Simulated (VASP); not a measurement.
Input of a VASP 6.6.1 run:

The input INCAR:

```
SYSTEM = ScSi2
PREC     = Accurate       ! precision mode
ENCUT    = 520            ! plane-wave cutoff, eV
EDIFF    = 1E-7           ! SCF threshold, eV
ISMEAR   = 1              ! smearing method
SIGMA    = 0.1            ! smearing width, eV
LREAL    = .False.        ! projectors in reciprocal space
LASPH    = .True.         ! aspherical terms in the spheres
NELM     = 60             ! most SCF steps
ALGO     = Normal         ! electronic algorithm
ISIF     = 2              ! what is computed and relaxed
LWAVE    = .False.        ! write WAVECAR
LCHARG   = .False.        ! write CHGCAR
GGA      = PE             ! functional
IVDW     = 12             ! dispersion correction
NBANDS   = 16             ! bands
```

File KPOINTS:

```
Automatic mesh
0
Gamma
  10 10 8
  0 0 0
```

The input POSCAR:

```
ScSi2
1.0
    3.6600000000      0.0000000000      0.0000000000
   -1.8300000000      3.1696529800      0.0000000000
    0.0000000000      0.0000000000      3.8700000000
Sc Si
1 2
Direct
    0.0000000000      0.0000000000      0.0000000000
    0.3196721311      0.6666666667      0.5000000000
    0.6666666667      0.3333333333      0.5000000000
```

Potentials or basis: VASP PAW PBE potentials, release 64 (Sc_sv, Si).

Launch:

```bash
$ cat potpaw_PBE.64/Sc_sv/POTCAR potpaw_PBE.64/Si/POTCAR > POTCAR
$ mpirun -np 1 vasp_std > vasp.out
```

Problem. Estimate the dispersion energy per atom.

Solution. -0.487 eV.

Problem. Estimate the largest force.

Solution. 1.328 eV/Å.

Forces in eV/Å, atoms in the order of the input:
```
Sc  -0.105  0.006  0.000
Si   1.324  0.091  0.000
Si  -1.219 -0.097  0.000
```

Caveat: forces of over 1 eV/Å act on the atoms, so gaps and moduli don't describe the material at rest.

Timing: the PBE+D3(BJ) single point behind this (3 atoms in its input) took 3.3 min (wall time) on one MPI rank of Intel Xeon 8259CL. The host was shared, so the time is rough.
